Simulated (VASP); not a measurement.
Input of a VASP 6.6.1 run:

INCAR

```
PREC = Accurate
ENCUT = 520
EDIFF = 1E-8
ISMEAR = -1
SIGMA = 0.03
LREAL = False
LASPH = True
NELM = 120
ALGO = Normal
ISIF = 2
LWAVE = False
LCHARG = False
GGA = PE
LEFG = True
NBANDS = 15
GGA_COMPAT = False
```

The input KPOINTS:

```
regular mesh
0
Gamma
  15 15 15
```

POSCAR

```
YN
1.0
    0.0367901800      2.4526786639      2.4526786639
    2.4526786639      0.0367901800      2.4526786639
    2.4894688439      2.4894688439      0.0000000000
Y N
1 1
Direct
    0.0000000000      0.0000000000      0.0000000000
    0.5000000000      0.5000000000      0.5000000000
```

Potentials or basis: VASP PAW PBE potentials, release 64 (Y_sv, N).

The run is started by

```bash
$ cat potpaw_PBE.64/Y_sv/POTCAR potpaw_PBE.64/N/POTCAR > POTCAR
$ mpirun -np 1 vasp_std > vasp.out
```

(1) What does it give for the pressure?

(2) Predict the band gap on the k mesh.

Results:

(1) -0.1 GPa.

(2) 0.16 eV, indirect (least direct gap 0.54 eV).

Caveat: the cell differs from its parent crystal (xy shear strain of +3 %); without QUAD_EFG the Cq values of the log hold for a quadrupole moment of 1 mb, not for the nuclei.

Timing: the VASP run behind this (2 atoms in its input) took 3.8 min on one MPI rank of Intel Xeon Platinum 8488C (Sapphire Rapids). The host was shared with other jobs, which can slow a run.
